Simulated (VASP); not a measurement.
The system is Na2Pd2O3.

```xyz
7
Lattice="4.0658 0.0000 0.0000 -2.0329 3.5211 0.0000 0.0000 0.0000 7.3047" Properties=species:S:1:pos:R:3 pbc="T T T"
Na    0.0000    0.0000    1.4104
Na    0.0000    0.0000    5.8943
Pd    0.0000    2.3474    7.2489
Pd    2.0329    1.1737    0.0558
O     2.0329    0.0000    3.6523
O    -1.0164    1.7605    3.6523
O     1.0164    1.7605    3.6523
```

The cell was generated, and may not be a known phase.

```yaml
Program: VASP 6.6.1
Task: relaxation of cell and atoms
Functional: PBE
Potentials_or_basis: VASP PAW PBE potentials, release 64 (Na_pv, Pd, O)
Cutoff: 600 eV
k_mesh: 3 × 3 × 2
Occupations: gaussian, width 0.15 eV
Spin: no spin polarisation
```

At the start: pressure 10.4 GPa; volume 14.94 Å³/atom.

Where does the relaxation end?

Over 9 steps the energy falls by 404.5 meV/atom and the volume is 16.93 Å³/atom (+13.4 %); space group P-3m1 (No. 164, to 0.1 Å) before, P6/mmm (No. 191, to 0.1 Å).

Step by step:
| step | energy change (eV) | largest force (eV/Å) | pressure (GPa) | volume (Å³) |
| --- | --- | --- | --- | --- |
| 1 | 0.0000 | 3.1755 | 10.35 | 104.57 |
| 2 | -1.0361 | 1.9096 | -2.69 | 119.85 |
| 3 | -1.0641 | 1.7476 | -4.17 | 122.98 |
| 4 | -1.6515 | 1.5055 | -3.31 | 120.00 |
| 5 | -2.5829 | 0.7449 | 2.37 | 112.03 |
| 6 | -2.6030 | 0.4322 | 5.32 | 109.70 |
| 7 | -2.8116 | 0.0926 | 1.91 | 115.61 |
| 8 | -2.8148 | 0.1801 | 1.52 | 116.54 |
| 9 | -2.8316 | 0.0588 | -0.02 | 118.54 |

Final structure:
```
Na Pd O
1.0
     4.13872    0.00000    0.00000
    -2.06936    3.58424    0.00000
     0.00000    0.00000    7.99119
Na Pd O
2 2 3
Direct
  0.00000 0.00000 0.31930
  0.00000 0.00000 0.68070
  0.33333 0.66667 0.99600
  0.66667 0.33333 0.00400
  0.50000 0.00000 0.50000
  0.00000 0.50000 0.50000
  0.50000 0.50000 0.50000
```

Caveat: the k points lie up to 0.58 Å⁻¹ apart in the final cell; the relaxation stopped at a loose force limit of 0.08 eV/Å, so its end isn't a converged minimum.

Time and hardware: the PBE cell relaxation behind this (7 atoms in its input) took 3.8 min of wall time on one MPI rank of Intel Xeon 8481C. The command was `mpirun -np 1 vasp_std > vasp.out`. The host was shared, so the time is rough.
